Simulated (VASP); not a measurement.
Here is a VASP 6.6.1 calculation.

Contents of POSCAR:

```
CdS
1.0
    4.3728313251      0.0000000000      0.0000000000
   -2.1864156626      3.7869830140      0.0000000000
    0.0000000000      0.0000000000      6.4234418004
Cd S
2 2
Direct
    0.3333333333      0.6666666667     -0.0129208832
    0.6666666667      0.3333333333      0.4870791168
    0.3333333333      0.6666666667      0.3879208832
    0.6666666667      0.3333333333      0.8879208832
```

The input INCAR.step1:

```
SYSTEM = CdS
ALGO = Normal ; EDIFF = 1E-4
ENCUT = 520 ; GGA = PE
ISMEAR = 0 ; LASPH = .TRUE.
LCHARG = .FALSE. ; LREAL = .FALSE.
LWAVE = .TRUE. ; NBANDS = 26
NELM = 60 ; PREC = Accurate
SIGMA = 0.01
```

INCAR.step2

```
SYSTEM = CdS
ALGO = Normal ; EDIFF = 1E-7
ENCUT = 520 ; ISIF = 2
ISMEAR = 0 ; ISTART = 1
LASPH = .TRUE. ; LCHARG = .FALSE.
LMIXTAU = .TRUE. ; LREAL = .FALSE.
LWAVE = .FALSE. ; METAGGA = R2SCAN
NBANDS = 26 ; NELM = 60
PREC = Accurate ; SIGMA = 0.01
```

File KPOINTS:

```
k-points
0
G
  12 12 4
  0 0 0
```

Potentials or basis: VASP PAW PBE potentials, release 64 (Cd, S).

The run is started by

```bash
$ cat potpaw_PBE.64/Cd/POTCAR potpaw_PBE.64/S/POTCAR > POTCAR
$ cp INCAR.step1 INCAR
$ mpirun -np 1 vasp_std > vasp.out
$ cp INCAR.step2 INCAR
$ mpirun -np 1 vasp_std > vasp.out
```

Q: Predict the largest force.

A: 0.007 eV/Å.

Q: What does it give for the pressure?

A: -2.5 GPa.

Q: Estimate the band gap on the k mesh.

A: 1.43 eV.

Stress tensor (GPa, compression positive):
```
-3.92  0.00  0.00
 0.00 -3.92  0.00
 0.00  0.00  0.28
```

Caveat: the cell differs from its parent crystal (epitaxial xy strain +5.0%); the PAW data sets were made with another functional, which shifts forces and pressure a little. A k mesh can miss the band edges.

Time and hardware: the r2SCAN single point behind this (4 atoms in its input) took 6.9 min of wall time on one MPI rank of AMD EPYC 9R45 (Zen 5). The host was shared, so the time is rough.
